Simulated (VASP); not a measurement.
Write the native input for VASP 6.6.1 that does the following.

```yaml
Task: single point
Functional: PBEsol
Potentials_or_basis: VASP PAW PBE potentials, release 64 (Al, Co)
Cutoff: 520 eV
k_mesh: 8 × 8 × 8
Occupations: gaussian, width 0.1 eV
Spin: collinear spin, ferromagnetic start
Starting_moments: "[0.0, 1.39, 1.45, 1.55] μB"
Dipole_correction: no
Further_INCAR_settings: ALGO = Normal; EDIFF = 1e-07; NBANDS = 27
```

The structure of AlCo3 lies in POSCAR:

```
AlCo3
1.0
    3.5306648621      0.0354608029     -0.0128368645
    0.0354608029      3.6012750498      0.0127344655
   -0.0128368645      0.0127344655      3.6204086631
Al Co
1 3
Direct
   -0.0262908855     -0.0314992968     -0.0037122741
    0.5496456595      0.4859655544      0.0276331464
    0.5156815340      0.0161405166      0.5063097176
    0.0071225384      0.4888999803      0.5075289657
```

One way to write it, as run:

INCAR

```
SYSTEM = AlCo3
ALGO = Normal ; EDIFF = 1E-7
ENCUT = 520 ; GGA = PS
ISIF = 2 ; ISMEAR = 0
ISPIN = 2 ; LASPH = .True.
LCHARG = .True. ; LELF = .True.
LMAXMIX = 4 ; LORBIT = 11
LREAL = .False. ; LVHAR = .True.
LWAVE = .False. ; MAGMOM = 0 1.39 1.45 1.55
NBANDS = 27 ; NELM = 150
PREC = Accurate ; SIGMA = 0.1
```

KPOINTS

```
k-points
0
Gamma
  8 8 8
  0 0 0
```

Potentials or basis: VASP PAW PBE potentials, release 64 (Al, Co).

Run with:

```bash
$ cat potpaw_PBE.64/Al/POTCAR potpaw_PBE.64/Co/POTCAR > POTCAR
$ mpirun -np 1 vasp_std > vasp.out
```

Results of the run:

```
Pressure                                              : -5.3 GPa
Largest force                                         : 1.904 eV/Å
Net moment                                            : 3.82 μB per cell
Site moments                                          : Al -0.04; Co +1.25, +1.30, +1.39 μB
Valence electrons inside the program's atomic spheres : Al 0.83; Co 8.34, 8.30, 8.29
```

Caveat: the cell stands under tension; the PAW data sets were made with another functional, which shifts forces and pressure a little.

It took 9.7 min on 1 thread of Oxide Virtual Turin-like Processor, on a shared host, peak memory 0.48 GiB.
